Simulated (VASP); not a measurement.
## Sn3As2: single point with PBE

Crystal: Sn3As2.

```
CELL_PARAMETERS angstrom
6.83486 0.00000 0.00000
-3.41743 5.91917 0.00000
0.00000 0.00000 4.24621
ATOMIC_POSITIONS crystal
Sn 0.50000 0.00000 0.00000
Sn 0.00000 0.50000 0.00000
Sn 0.50000 0.50000 0.00000
As 0.33333 0.66667 0.50000
As 0.66667 0.33333 0.50000
```

The cell was generated, and may not be a known phase.

```yaml
Program: VASP 6.6.1
Task: single point
Functional: PBE
Potentials_or_basis: VASP PAW PBE potentials, release 64 (Sn_d, As)
Cutoff: 500 eV
k_mesh: 3 × 3 × 3
Occupations: gaussian, width 0.2 eV
Spin: no spin polarisation
Dipole_correction: no
Further_INCAR_settings: ALGO = Normal; EDIFF = 1e-06; NBANDS = 34
```

```
Pressure               : 0.3 GPa
Band gap on the k mesh : zero (bands 26 and 27 overlap by 1.63 eV)
```

Stress tensor (GPa, compression positive):
```
0.46 0.00 0.00
0.00 0.46 0.00
0.00 0.00 0.08
```

Levels at points of the mesh, in eV from the Fermi level:
```csv
k point,band 22,band 23,band 24,band 25,band 26,band 27,band 28,band 29,band 30,band 31
"(0.00, 0.00, 0.00)",-3.36,-3.36,-1.37,-0.85,1.05,1.05,1.15,1.15,1.59,1.59
```

It took 51 s on 1 thread of Intel(R) Xeon(R) Processor (Emerald Rapids) (shared host), peak memory 0.26 GiB.

Caveat: the k points lie up to 0.49 Å⁻¹ apart, too coarse for converged energies and pressures of a metal; spin-orbit coupling is left out, which moves the levels of the heavy elements.
